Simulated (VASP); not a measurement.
# TiN (Fm-3m) in VASP: single point with PBE

Aim: the single point of TiN with PBE.

Program: VASP 6.6.1. These are calculated values, not measurements. Logs are shortened: lines on timing, memory, paths and dates and some standing lists are left out, and cuts for length are marked.

**1. The cell of the first run**

The structure is cubic, space group Fm-3m (No. 225). Conventional cell: a = 4.238 Å, b = 4.238 Å, c = 4.238 Å, α = 90.00°, β = 90.00°, γ = 90.00°. Ti (site symmetry m-3m) has 6 N at 2.12 Å within 2.8 Å. Within 2.8 Å of N (site symmetry m-3m) lie 6 Ti at 2.12 Å.

**2. Single point, PBE, collinear spin**

Contents of INCAR:

```
SYSTEM = TiN
PREC = Accurate ; ENCUT = 600
EDIFF = 1E-6 ; ISMEAR = 0
SIGMA = 0.1 ; LREAL = .FALSE.
LASPH = .TRUE. ; NELM = 200
ALGO = Normal ; ISIF = 2
LWAVE = .FALSE. ; LCHARG = .TRUE.
ISPIN = 2 ; MAGMOM = 1 0
LORBIT = 11 ; LMAXMIX = 4
GGA = PE ; LELF = .TRUE.
LVHAR = .TRUE. ; NBANDS = 20
GGA_COMPAT = .FALSE.
```

Contents of KPOINTS:

```
regular mesh
0
G
  8 8 8
  0 0 0
```

Contents of POSCAR:

```
TiN
1.0
    0.0000000000      2.1190000000      2.1190000000
    2.1190000000      0.0000000000      2.1190000000
    2.1190000000      2.1190000000      0.0000000000
Ti N
1 1
Direct
    0.0000000000      0.0000000000      0.0000000000
    0.5000000000      0.5000000000      0.5000000000
```

Potentials or basis: VASP PAW PBE potentials, release 64 (Ti_sv, N).

Run with:

```bash
> cat potpaw_PBE.64/Ti_sv/POTCAR potpaw_PBE.64/N/POTCAR > POTCAR
> mpirun -np 1 vasp_std > vasp.out
```

OUTCAR:

```text
SYSTEM = TiN
   PREC = Accurate
   ENCUT = 600
   EDIFF = 1E-6
   ISMEAR = 0
   LREAL = .FALSE.
   LASPH = .TRUE.
   NELM = 200
   ISIF = 2
   ISPIN = 2
   LORBIT = 11
   GGA = PE

 ion  position               nearest neighbor table
   1  0.000  0.000  0.000-   2 2.12   2 2.12   2 2.12   2 2.12   2 2.12   2 2.12
   2  0.500  0.500  0.500-   1 2.12   1 2.12   1 2.12   1 2.12   1 2.12   1 2.12

  LATTYP: Found a face centered cubic cell.
 ALAT       =     4.2380000000

  Lattice vectors:

 A1 = (   0.0000000000,   2.1190000000,   2.1190000000)
 A2 = (   2.1190000000,   0.0000000000,   2.1190000000)
 A3 = (   2.1190000000,   2.1190000000,   0.0000000000)

Analysis of symmetry for initial positions (statically):
=====================================================================
 Subroutine PRICEL returns:
 Original cell was already a primitive cell.

 Routine SETGRP: Setting up the symmetry group for a
 face centered cubic supercell.

 Subroutine GETGRP returns: Found 48 space group operations
 (whereof 48 operations were pure point group operations)
 out of a pool of 48 trial point group operations.

The static configuration has the point symmetry O_h .

Analysis of symmetry for dynamics (positions and initial velocities):
=====================================================================
 Subroutine PRICEL returns:
 Original cell was already a primitive cell.

 Routine SETGRP: Setting up the symmetry group for a
 face centered cubic supercell.

 Subroutine GETGRP returns: Found 48 space group operations
 (whereof 48 operations were pure point group operations)
 out of a pool of 48 trial point group operations.

The dynamic configuration has the point symmetry O_h .

Analysis of structural, dynamic, and magnetic symmetry:
=====================================================================
 Subroutine PRICEL returns:
 Original cell was already a primitive cell.

 Routine SETGRP: Setting up the symmetry group for a
 face centered cubic supercell.

 Subroutine GETGRP returns: Found 48 space group operations
 (whereof 48 operations were pure point group operations)
 out of a pool of 48 trial point group operations.

The overall configuration has the point symmetry O_h .

 Subroutine INISYM returns: Found 48 space group operations
 (whereof 48 operations are pure point group operations),
 and found     1 'primitive' translations

----------------------------------------------------------------------------------------

                                     Primitive cell

  volume of cell :      19.0293

  direct lattice vectors                    reciprocal lattice vectors
     0.000000000  2.119000000  2.119000000    -0.235960359  0.235960359  0.235960359
     2.119000000  0.000000000  2.119000000     0.235960359 -0.235960359  0.235960359
     2.119000000  2.119000000  0.000000000     0.235960359  0.235960359 -0.235960359

  length of vectors
     2.996718539  2.996718539  2.996718539     0.408695330  0.408695330  0.408695330

  position of ions in fractional coordinates (direct lattice)
     0.000000000  0.000000000  0.000000000
     0.500000000  0.500000000  0.500000000

  ion indices of the primitive-cell ions
   primitive index   ion index
                 1           1
                 2           2

----------------------------------------------------------------------------------------

 KPOINTS: regular mesh

Automatic generation of k-mesh.
 Grid dimensions read from file:
 generate k-points for:    8    8    8

 Generating k-lattice:

  Cartesian coordinates                     Fractional coordinates (reciprocal lattice)
    -0.029495045  0.029495045  0.029495045     0.125000000  0.000000000  0.000000000
     0.029495045 -0.029495045  0.029495045     0.000000000  0.125000000  0.000000000
     0.029495045  0.029495045 -0.029495045     0.000000000  0.000000000  0.125000000

  Length of vectors
     0.051086916  0.051086916  0.051086916

  Shift w.r.t. Gamma in fractional coordinates (k-lattice)
     0.000000000  0.000000000  0.000000000

 Subroutine IBZKPT returns following result:
 ===========================================

 Found     29 irreducible k-points:

 Following reciprocal coordinates:
            Coordinates               Weight
  0.000000  0.000000  0.000000      1.000000
  0.125000  0.000000  0.000000      8.000000
  0.250000  0.000000  0.000000      8.000000
  0.375000  0.000000  0.000000      8.000000
  0.500000  0.000000  0.000000      4.000000
  0.125000  0.125000  0.000000      6.000000
[... 16 lines left out ...]
  0.500000  0.250000  0.125000     48.000000
 -0.375000  0.250000  0.125000     24.000000
 [... further k-points ...]
   k-points           NKPTS =     29   k-points in BZ     NKDIM =     29   number of bands    NBANDS=     20
   number of dos      NEDOS =    301   number of ions     NIONS =      2
   total plane-waves  NPLWV =  13824
   dimension x,y,z NGX =    24 NGY =   24 NGZ =   24
   dimension x,y,z NGXF=    48 NGYF=   48 NGZF=   48
   ions per type =               1   1
   NGX,Y,Z   is equivalent  to a cutoff of  13.31, 13.31, 13.31 a.u.
   NGXF,Y,Z  is equivalent  to a cutoff of  26.63, 26.63, 26.63 a.u.
 SYSTEM =  TiN
   PREC   = accura    normal or accurate (medium, high low for compatibility)
   ISTART =      0    job   : 0-new  1-cont  2-samecut
   ICHARG =      2    charge: 1-file 2-atom 10-const
   ISPIN  =      2    spin polarized calculation?
   LNONCOLLINEAR =      F non collinear calculations
   LSORBIT =      F    spin-orbit coupling
   LASPH  =      T    aspherical Exc in radial PAW
   ENCUT  =  600.0 eV  44.10 Ry    6.64 a.u.   5.99  5.99  5.99*2*pi/ulx,y,z
   NELM   =    200;   NELMIN=  2; NELMDL= -5     # of ELM steps
   EDIFF  = 0.1E-05   stopping-criterion for ELM
   LREAL  =      F    real-space projection
   EDIFFG = 0.1E-04   stopping-criterion for IOM
   NSW    =      0    number of steps for IOM
   IBRION =     -1    ionic relax: 0-MD 1-quasi-New 2-CG
   NFREE  =      0    steps in history (QN), initial steepest desc. (CG)
   ISIF   =      2    stress and relaxation
   ISYM   =      2    0-nonsym 1-usesym 2-fastsym
   POTIM  = 0.5000    time-step for ionic-motion
   TEBEG  =    0.0;   TEEND  =   0.0 temperature during run
   PSTRESS=    0.0 pullay stress
   NELECT =      17.0000    total number of electrons
   NUPDOWN=      -1.0000    fix difference up-down
   EMIN   =  10.00;   EMAX   =-10.00  energy-range for DOS
   EFERMI =   0.00;   METHOD = LEGACY
   ISMEAR =     0;   SIGMA  =   0.10  broadening in eV -4-tet -1-fermi 0-gaus
   EFERMI_NEDOS =   21; number of points for ismear=-14 and -15
   IALGO  =     38    algorithm
   IMIX   =      4    mixing-type and parameters
     AMIX     =   0.40;   BMIX     =  1.00
     AMIX_MAG =   1.60;   BMIX_MAG =  1.00
  volume/ion in A,a.u.               =       9.51        64.21
  Fermi-wavevector in a.u.,A,eV,Ry     =   1.576704  2.979539 33.824024  2.485996
  Thomas-Fermi vector in A             =   2.677497
   LORBIT       =     11    0 simple, 1 ext, 2 COOP (PROOUT), +10 PAW based schemes
   GGA     = PE    functional components
   LHFCALC =     F    Hartree Fock is set to
   AEXX    =    0.0000 exact exchange contribution
   IVDW    =     0    specifies the selected vdW correction
   LEPSILON=     F    determine dielectric tensor
   LRPA    =     F    only Hartree local field effects (RPA)
 spin polarized calculation
 Gauss-broadening in eV      SIGMA  =   0.10
  energy-cutoff  :      600.00
  volume of cell :       19.03
 maximum number of plane-waves:       652
   NGX = 11   NGY = 11   NGZ = 11

 number of electron      17.0000002 magnetization      -0.0000279

 number of electron      17.0000002 magnetization       0.0000736

 Free energy of the ion-electron system (eV)
  ---------------------------------------------------
  ext. energy  EPLUGINS =         0.00000000
  ---------------------------------------------------
  free energy    TOTEN  =       -19.62801908 eV

  energy without entropy =      -19.61944682  energy(sigma->0) =      -19.62373295

 E-fermi :  11.5036     XC(G=0): -13.0341

 val. band max:       11.5034389706   @ k =   0.3750   0.1250   0.0000
 cond. band min:      11.5248485545   @ k =  -0.3750   0.3750   0.1250
 fundamental gap:      0.0214095839
 Fermi energy:        11.5036238636

 spin component 1

 k-point     1 :       0.0000    0.0000    0.0000
  band No.  band energies     occupation
      1     -46.3708      1.00000
      2     -22.3495      1.00000
      3     -22.3495      1.00000
      4     -22.3495      1.00000
      5      -5.6387      1.00000
      6       9.4308      1.00000
[... 12 lines left out ...]
     19      38.5415      0.00000
     20      38.5415      0.00000

 k-point     2 :       0.1250    0.0000    0.0000
  band No.  band energies     occupation
      1     -46.3566      1.00000
      2     -22.4490      1.00000
      3     -22.3578      1.00000
      4     -22.3578      1.00000
      5      -5.3399      1.00000
      6       8.0596      1.00000
[... 12 lines left out ...]
     19      36.1084      0.00000
     20      36.1084      0.00000

 k-point     3 :       0.2500    0.0000    0.0000
  band No.  band energies     occupation
      1     -46.3221      1.00000
      2     -22.6827      1.00000
      3     -22.3778      1.00000
      4     -22.3778      1.00000
      5      -4.5583      1.00000
      6       5.9271      1.00000
[... 12 lines left out ...]
     19      35.2947      0.00000
     20      35.2947      0.00000

 k-point     4 :       0.3750    0.0000    0.0000
  band No.  band energies     occupation
      1     -46.2873      1.00000
      2     -22.9081      1.00000
      3     -22.3976      1.00000
      4     -22.3976      1.00000
      5      -3.6333      1.00000
      6       4.1367      1.00000
[... 429 lines left out ...]
 k-point    23 :       0.5000    0.2500    0.1250
  band No.  band energies     occupation
      1     -46.2686      1.00000
      2     -22.8423      1.00000
      3     -22.5513      1.00000
      4     -22.4413      1.00000
      5      -3.7003      1.00000
      6       4.5746      1.00000
[... 12 lines left out ...]
     19      36.4189      0.00000
     20      37.9365      0.00000

 k-point    24 :      -0.3750    0.2500    0.1250
  band No.  band energies     occupation
      1     -46.2570      1.00000
      2     -22.8930      1.00000
      3     -22.5663      1.00000
      4     -22.4601      1.00000
      5      -3.4745      1.00000
      6       4.3434      1.00000
[... 12 lines left out ...]
     19      34.7881      0.00000
     20      38.8633      0.00000

 [... further k-points ...]

 spin component 2

 k-point     1 :       0.0000    0.0000    0.0000
  band No.  band energies     occupation
      1     -46.3707      1.00000
      2     -22.3495      1.00000
      3     -22.3495      1.00000
      4     -22.3495      1.00000
      5      -5.6386      1.00000
      6       9.4309      1.00000
[... 12 lines left out ...]
     19      38.5417      0.00000
     20      38.5417      0.00000

 k-point     2 :       0.1250    0.0000    0.0000
  band No.  band energies     occupation
      1     -46.3565      1.00000
      2     -22.4490      1.00000
      3     -22.3578      1.00000
      4     -22.3578      1.00000
      5      -5.3397      1.00000
      6       8.0597      1.00000
[... 12 lines left out ...]
     19      36.1085      0.00000
     20      36.1085      0.00000

 k-point     3 :       0.2500    0.0000    0.0000
  band No.  band energies     occupation
      1     -46.3220      1.00000
      2     -22.6827      1.00000
      3     -22.3778      1.00000
      4     -22.3778      1.00000
      5      -4.5582      1.00000
      6       5.9272      1.00000
[... 12 lines left out ...]
     19      35.2948      0.00000
     20      35.2948      0.00000

 k-point     4 :       0.3750    0.0000    0.0000
  band No.  band energies     occupation
      1     -46.2873      1.00000
      2     -22.9081      1.00000
      3     -22.3976      1.00000
      4     -22.3976      1.00000
      5      -3.6332      1.00000
      6       4.1368      1.00000
[... 429 lines left out ...]
 k-point    23 :       0.5000    0.2500    0.1250
  band No.  band energies     occupation
      1     -46.2686      1.00000
      2     -22.8423      1.00000
      3     -22.5513      1.00000
      4     -22.4413      1.00000
      5      -3.7002      1.00000
      6       4.5747      1.00000
[... 12 lines left out ...]
     19      36.4191      0.00000
     20      37.9367      0.00000

 k-point    24 :      -0.3750    0.2500    0.1250
  band No.  band energies     occupation
      1     -46.2570      1.00000
      2     -22.8930      1.00000
      3     -22.5663      1.00000
      4     -22.4601      1.00000
      5      -3.4744      1.00000
      6       4.3436      1.00000
[... 12 lines left out ...]
     19      34.7883      0.00000
     20      38.8634      0.00000

 [... further k-points ...]

------------------------ aborting loop because EDIFF is reached ----------------------------------------

  FORCE on cell =-STRESS in cart. coord.  units (eV):
  Direction    XX          YY          ZZ          XY          YZ          ZX
  --------------------------------------------------------------------------------------
  -------------------------------------------------------------------------------------
  Total        0.2693514      0.2693514      0.2693514     -0.0000000      0.0000000     -0.0000000
  in kB       22.6781120     22.6781120     22.6781120     -0.0000000      0.0000000     -0.0000000
  external PRESSURE =      22.6781120 kB  Pullay stress =       0.0000000 kB

 VOLUME and BASIS-vectors are now :
 -----------------------------------------------------------------------------
  energy-cutoff  :      600.00
  volume of cell :       19.03
      direct lattice vectors                 reciprocal lattice vectors
     0.000000000  2.119000000  2.119000000    -0.235960359  0.235960359  0.235960359
     2.119000000  0.000000000  2.119000000     0.235960359 -0.235960359  0.235960359
     2.119000000  2.119000000  0.000000000     0.235960359  0.235960359 -0.235960359

 POSITION                                       TOTAL-FORCE (eV/Angst)
 -----------------------------------------------------------------------------------
      0.00000      0.00000      0.00000        -0.000000      0.000000     -0.000000
      2.11900      2.11900      2.11900         0.000000     -0.000000      0.000000
 -----------------------------------------------------------------------------------
    total drift:                                0.000000     -0.000000     -0.000000

  FREE ENERGIE OF THE ION-ELECTRON SYSTEM (eV)
  ---------------------------------------------------
  free  energy   TOTEN  =       -19.6280190818 eV

  energy  without entropy=      -19.6194468170  energy(sigma->0) =      -19.62373295

 total charge

# of ion       s       p       d       tot
------------------------------------------
    1        2.184   6.229   1.976  10.389
    2        1.244   2.501   0.000   3.745
--------------------------------------------------
tot          3.428   8.730   1.976  14.134

 magnetization (x)

# of ion       s       p       d       tot
------------------------------------------
    1        0.000  -0.000  -0.000  -0.000
    2        0.000  -0.000   0.000   0.000
--------------------------------------------------
tot          0.000  -0.000  -0.000  -0.000
```

It took 22 s on 1 thread of Intel Xeon (Emerald Rapids), shared host; peak memory 0.16 GiB.

Results:

| Property | Result |
| --- | --- |
| Free energy | -19.6280 eV |
| Pressure | 2.3 GPa |
| Net moment | 0.00 μB per cell |
| Valence electrons inside the program's atomic spheres | Ti 10.39; N 3.75 |

Levels at points of the mesh, in eV from the Fermi level:
Spin up:
```
           k point  band 5  band 6  band 7  band 8  band 9  band 10  band 11  band 12  band 13  band 14
(0.00, 0.00, 0.00)  -17.14   -2.07   -2.07   -2.07   -0.63    -0.63    -0.63     0.57     0.57     5.42
(0.50, 0.00, 0.00)  -14.68   -8.12   -5.51   -5.51    1.68     1.68     2.35     5.73     5.73     6.06
(0.50, 0.50, 0.00)  -15.73   -5.86   -3.26   -3.26   -3.09     1.63     2.38     2.38     3.61    10.64
```
Spin down:
| k point | band 6 | band 7 | band 8 | band 9 | band 10 | band 11 | band 12 | band 13 |
| --- | --- | --- | --- | --- | --- | --- | --- | --- |
| (0.00, 0.00, 0.00) | -2.07 | -2.07 | -2.07 | -0.63 | -0.63 | -0.63 | 0.57 | 0.57 |
| (0.50, 0.00, 0.00) | -8.12 | -5.51 | -5.51 | 1.68 | 1.68 | 2.35 | 5.73 | 5.73 |
| (0.50, 0.50, 0.00) | -5.86 | -3.26 | -3.26 | -3.09 | 1.63 | 2.38 | 2.38 | 3.61 |
